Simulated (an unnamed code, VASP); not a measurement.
## One calculation of LiNbO3, two programs

```
Li Nb O
1.0
     2.55782    1.47676    4.59075
    -2.55782    1.47676    4.59075
     0.00000   -2.95351    4.59075
Li Nb O
2 2 6
Direct
  0.27759 0.27759 0.27759
  0.77759 0.77759 0.77759
  0.99544 0.99544 0.99544
  0.49544 0.49544 0.49544
  0.09973 0.36265 0.71389
  0.71389 0.09973 0.36265
  0.36265 0.71389 0.09973
  0.21389 0.86265 0.59973
  0.86265 0.59973 0.21389
  0.59973 0.21389 0.86265
```

Change from the starting cell: volume scaled by 0.98, ions relaxed.

Alike in both runs: functional PBE; k mesh 7 × 7 × 7; occupations fermi-dirac, width 0.02 eV; no spin polarisation.

The unnamed code relaxed the structure, and its values are those at the end. VASP's run is a single point on that final structure, the one shown.

|  | VASP | unnamed code |
| --- | --- | --- |
| version | VASP 6.6.1 | unnamed code |
| potentials or method | VASP PAW PBE potentials, release 64 (Li_sv, Nb_sv, O) | plane-wave PAW, scalar-relativistic |
| plane-wave cutoff (eV) | 520 | 420 |
| valence electrons in the cell | 68 | 68 |

|  | VASP | unnamed code | unnamed code less VASP |
| --- | --- | --- | --- |
| gap on the k mesh at the Fermi level (eV) | 3.57 | 3.58 | +0.014 |
| rms of the force components (eV/Å) | 0.008 | 0.005 | -0.0025 |

The unnamed code's warnings: stress scf threshold loose.

Noted on VASP's run: the cutoff is under 1.25 times that of the potentials, so the pressure is a little rough.

Cost of the runs:

|  | unnamed code | VASP |
| --- | --- | --- |
| wall time | 24 s | not given |
| run on | 4 threads | 1 core |
| processor | Intel Xeon Platinum 8259CL (Skylake/Cascade Lake) | AMD EPYC 9R45 (Zen 5) |
| launch command | `dft run input.yaml --threads 4 --pin off --max-ram 8192MiB --backend cpu --events-out ev --progress --plain --runs-dir out` | `mpirun -np 1 vasp_std > vasp.out` |

Each run was timed once on a shared host, so it is rough. The unnamed code's time covers its whole relaxation, of 5 steps. The unnamed code was a development build. These times show the scale of the cost.
